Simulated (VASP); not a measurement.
# NaB (P6/mmm) in VASP: a series of runs

Runs on NaB. Level: PBE. Tasks: single point.

Everything below comes from runs of VASP 6.6.1. Logs are shortened: lines on timing, memory, paths and dates and some standing lists are left out, and cuts for length are marked.

## (1) The cell of the first run

Symmetry: P6/mmm, No. 191, hexagonal system. Conventional cell: a = 2.775 Å, b = 2.775 Å, c = 3.825 Å, α = 90.00°, β = 90.00°, γ = 120.00°. Within 2.5 Å of Na (site symmetry 6/mmm) lie 2 B at 1.91 Å. Within 2.5 Å of B (site symmetry 6/mmm) lie 2 Na at 1.91 Å.

The cell was generated, and may not be a known phase.

## (2) Single point, PBE

File INCAR:

```
  PREC = Accurate
  ENCUT = 500
  EDIFF = 1E-6
  ISMEAR = 0
  SIGMA = 0.1
  LREAL = F
  LASPH = T
  NELM = 120
  ALGO = Normal
  ISIF = 2
  LWAVE = F
  LCHARG = F
  GGA = PE
  NBANDS = 12
  GGA_COMPAT = F
```

File KPOINTS:

```
Automatic mesh
0
Gamma
  6 6 4
```

File POSCAR:

```
NaB
1.0
    2.7751143100      0.0000000000      0.0000000000
   -1.3875571500      2.4033194900      0.0000000000
    0.0000000000      0.0000000000      3.8253636300
Na B
1 1
Direct
    0.0000000000      0.0000000000      0.5000000000
    0.0000000000      0.0000000000      0.0000000000
```

Potentials or basis: VASP PAW PBE potentials, release 64 (Na_pv, B).

Launch:

```bash
$ cat potpaw_PBE.64/Na_pv/POTCAR potpaw_PBE.64/B/POTCAR > POTCAR
$ mpirun -np 1 vasp_std > vasp.out
```

OUTCAR:

```text
PREC = Accurate
   ENCUT = 500
   EDIFF = 1E-6
   ISMEAR = 0
   LREAL = F
   LASPH = T
   NELM = 120
   ISIF = 2
   GGA = PE

 ion  position               nearest neighbor table
   1  0.000  0.000  0.500-   2 1.91   2 1.91
   2  0.000  0.000  0.000-   1 1.91   1 1.91

  LATTYP: Found a hexagonal cell.
 ALAT       =     2.7751143100
 C/A-ratio  =     1.3784526339

  Lattice vectors:

 A1 = (   2.7751143100,   0.0000000000,   0.0000000000)
 A2 = (  -1.3875571500,   2.4033194900,   0.0000000000)
 A3 = (   0.0000000000,   0.0000000000,   3.8253636300)

Analysis of symmetry for initial positions (statically):
=====================================================================
 Subroutine PRICEL returns:
 Original cell was already a primitive cell.

 Routine SETGRP: Setting up the symmetry group for a
 hexagonal supercell.

 Subroutine GETGRP returns: Found 24 space group operations
 (whereof 24 operations were pure point group operations)
 out of a pool of 24 trial point group operations.

The static configuration has the point symmetry D_6h.

Analysis of symmetry for dynamics (positions and initial velocities):
=====================================================================
 Subroutine PRICEL returns:
 Original cell was already a primitive cell.

 Routine SETGRP: Setting up the symmetry group for a
 hexagonal supercell.

 Subroutine GETGRP returns: Found 24 space group operations
 (whereof 24 operations were pure point group operations)
 out of a pool of 24 trial point group operations.

The dynamic configuration has the point symmetry D_6h.

 Subroutine INISYM returns: Found 24 space group operations
 (whereof 24 operations are pure point group operations),
 and found     1 'primitive' translations

----------------------------------------------------------------------------------------

                                     Primitive cell

  volume of cell :      25.5132

  direct lattice vectors                    reciprocal lattice vectors
     2.775114310  0.000000000  0.000000000     0.360345517  0.208045580  0.000000000
    -1.387557150  2.403319490  0.000000000     0.000000000  0.416091162  0.000000000
     0.000000000  0.000000000  3.825363630     0.000000000  0.000000000  0.261413057

  length of vectors
     2.775114310  2.775114307  3.825363630     0.416091162  0.416091162  0.261413057
[... 82 lines left out ...]
   NFREE  =      0    steps in history (QN), initial steepest desc. (CG)
   ISIF   =      2    stress and relaxation
   ISYM   =      2    0-nonsym 1-usesym 2-fastsym
   POTIM  = 0.5000    time-step for ionic-motion
   TEBEG  =    0.0;   TEEND  =   0.0 temperature during run
   PSTRESS=    0.0 pullay stress
   NELECT =      10.0000    total number of electrons
   NUPDOWN=      -1.0000    fix difference up-down
   EMIN   =  10.00;   EMAX   =-10.00  energy-range for DOS
   EFERMI =   0.00;   METHOD = LEGACY
   ISMEAR =     0;   SIGMA  =   0.10  broadening in eV -4-tet -1-fermi 0-gaus
   EFERMI_NEDOS =   21; number of points for ismear=-14 and -15
   IALGO  =     38    algorithm
   IMIX   =      4    mixing-type and parameters
     AMIX     =   0.40;   BMIX     =  1.00
     AMIX_MAG =   1.60;   BMIX_MAG =  1.00
  volume/ion in A,a.u.               =      12.76        86.09
  Fermi-wavevector in a.u.,A,eV,Ry     =   1.198082  2.264046 19.529802  1.435400
  Thomas-Fermi vector in A             =   2.333980
   LORBIT       =      0    0 simple, 1 ext, 2 COOP (PROOUT), +10 PAW based schemes
   GGA     = PE    functional components
   LHFCALC =     F    Hartree Fock is set to
   AEXX    =    0.0000 exact exchange contribution
   IVDW    =     0    specifies the selected vdW correction
   LEPSILON=     F    determine dielectric tensor
   LRPA    =     F    only Hartree local field effects (RPA)
 non-spin polarized calculation
 Gauss-broadening in eV      SIGMA  =   0.10
  energy-cutoff  :      500.00
  volume of cell :       25.51
 maximum number of plane-waves:       672
   NGX = 11   NGY = 11   NGZ = 13

 number of electron      10.0000004 magnetization

 Free energy of the ion-electron system (eV)
  ---------------------------------------------------
  ext. energy  EPLUGINS =         0.00000000
  ---------------------------------------------------
  free energy    TOTEN  =        -2.12299336 eV

  energy without entropy =       -2.11819248  energy(sigma->0) =       -2.12059292

 E-fermi :   3.7841     XC(G=0):  -9.8484

 val. band max:        3.7576345689   @ k =   0.3333   0.0000   0.0000
 cond. band min:       3.8996889490   @ k =   0.3333   0.1667   0.5000
 fundamental gap:      0.1420543801
 Fermi energy:         3.7840952273

 k-point     1 :       0.0000    0.0000    0.0000
  band No.  band energies     occupation
      1     -21.3707      2.00000
      2     -20.8563      2.00000
      3     -20.8563      2.00000
      4      -5.5213      2.00000
      5       3.2040      2.00000
      6       6.7850      0.00000
      7       9.7712      0.00000
      8       9.7712      0.00000
      9      19.6003      0.00000
     10      20.0569      0.00000
     11      20.0569      0.00000
     12      20.7590      0.00000
[... 286 lines left out ...]
 k-point    21 :       0.3333    0.3333    0.5000
  band No.  band energies     occupation
      1     -21.2745      2.00000
      2     -21.1437      2.00000
      3     -21.1437      2.00000
      4       1.3469      2.00000
      5       2.6318      2.00000
      6       2.6318      2.00000
      7       5.0543      0.00000
      8       8.8189      0.00000
      9       8.8189      0.00000
     10      20.7675      0.00000
     11      20.7675      0.00000
     12      21.5292      0.00000

------------------------ aborting loop because EDIFF is reached ----------------------------------------

  FORCE on cell =-STRESS in cart. coord.  units (eV):
  Direction    XX          YY          ZZ          XY          YZ          ZX
  --------------------------------------------------------------------------------------
  -------------------------------------------------------------------------------------
  Total       -0.9224246     -0.9224246     18.0691333     -0.0000000     -0.0000000      0.0000000
  in kB      -57.9263738    -57.9263738   1134.7045476     -0.0000001     -0.0000000      0.0000000
  external PRESSURE =     339.6172667 kB  Pullay stress =       0.0000000 kB

 VOLUME and BASIS-vectors are now :
 -----------------------------------------------------------------------------
  energy-cutoff  :      500.00
  volume of cell :       25.51
      direct lattice vectors                 reciprocal lattice vectors
     2.775114310  0.000000000  0.000000000     0.360345517  0.208045580  0.000000000
    -1.387557150  2.403319490  0.000000000     0.000000000  0.416091162  0.000000000
     0.000000000  0.000000000  3.825363630     0.000000000  0.000000000  0.261413057

 POSITION                                       TOTAL-FORCE (eV/Angst)
 -----------------------------------------------------------------------------------
      0.00000      0.00000      1.91268         0.000000      0.000000      0.000000
      0.00000      0.00000      0.00000         0.000000      0.000000      0.000000
 -----------------------------------------------------------------------------------
    total drift:                               -0.000000      0.000000      0.000000

  FREE ENERGIE OF THE ION-ELECTRON SYSTEM (eV)
  ---------------------------------------------------
  free  energy   TOTEN  =        -2.1229933628 eV

  energy  without entropy=       -2.1181924768  energy(sigma->0) =       -2.12059292
```

It took 8.4 s on 1 thread of Intel Xeon 8481C, shared host; peak memory 0.13 GiB.

What came out:

```
Free energy            : -2.1230 eV
Pressure               : 34.0 GPa
Band gap on the k mesh : zero (bands 5 and 6 overlap by 2.31 eV)
```

Caveat: the k points lie up to 0.44 Å⁻¹ apart, too coarse for converged energies and pressures of a metal.

## (3) Single point, PBE

This run uses another cell than the first one, of 15.78 Å³/atom.

File INCAR:

```
SYSTEM = NaB
ALGO     = Normal         ! electronic algorithm
EDIFF    = 1E-6           ! SCF threshold, eV
ENCUT    = 500            ! plane-wave cutoff, eV
GGA      = PE             ! functional
GGA_COMPAT= .FALSE.      
ISIF     = 2              ! what is computed and relaxed
ISMEAR   = 0              ! smearing method
LASPH    = .TRUE.         ! aspherical terms in the spheres
LCHARG   = .FALSE.        ! write CHGCAR
LREAL    = .FALSE.        ! projectors in reciprocal space
LWAVE    = .FALSE.        ! write WAVECAR
NBANDS   = 12             ! bands
NELM     = 120            ! most SCF steps
PREC     = Accurate       ! precision mode
SIGMA    = 0.1            ! smearing width, eV
```

File KPOINTS:

```
k-points
0
G
  24 24 12
  0 0 0
```

File POSCAR:

```
NaB
1.0
    2.6943050500      0.0000000000      0.0000000000
   -1.3471525250      2.3333366188      0.0000000000
    0.0000000000      0.0000000000      5.0191240380
Na B
1 1
Direct
    0.0000000000      0.0000000000      0.5000000000
    0.0000000000      0.0000000000      0.0000000000
```

Potentials or basis: VASP PAW PBE potentials, release 64 (Na_pv, B).

Launch:

```bash
$ cat potpaw_PBE.64/Na_pv/POTCAR potpaw_PBE.64/B/POTCAR > POTCAR
$ mpirun -np 1 vasp_std > vasp.out
```

Run time: 100 s. Hardware: 1 thread of Intel Xeon (Emerald Rapids), shared host; peak memory 0.25 GiB.

The run converged. Its results:

```yaml
Free_energy: -4.1520 eV
Pressure: 0.0 GPa
Band_gap_on_the_k_mesh: zero (bands 5 and 6 overlap by 1.45 eV)
```

Stress tensor (GPa, compression positive):
```
0.00 0.00 0.00
0.00 0.00 0.00
0.00 0.00 0.15
```

Levels at points of the mesh, in eV from the Fermi level:
| k point | band 3 | band 4 | band 5 | band 6 | band 7 | band 8 |
| --- | --- | --- | --- | --- | --- | --- |
| (0.00, 0.00, 0.00) | -25.33 | -8.89 | -2.49 | -0.66 | 7.13 | 7.13 |
| (0.50, 0.00, 0.00) | -25.29 | -3.60 | -2.68 | 1.50 | 4.71 | 4.94 |
| (0.00, 0.00, 0.50) | -25.33 | -8.55 | -4.46 | 2.96 | 6.38 | 7.12 |
| (0.50, 0.00, 0.50) | -25.29 | -3.39 | -2.58 | 0.71 | 2.86 | 4.93 |

The gap in the log of VASP goes by the Fermi energy; the results here count the filled bands.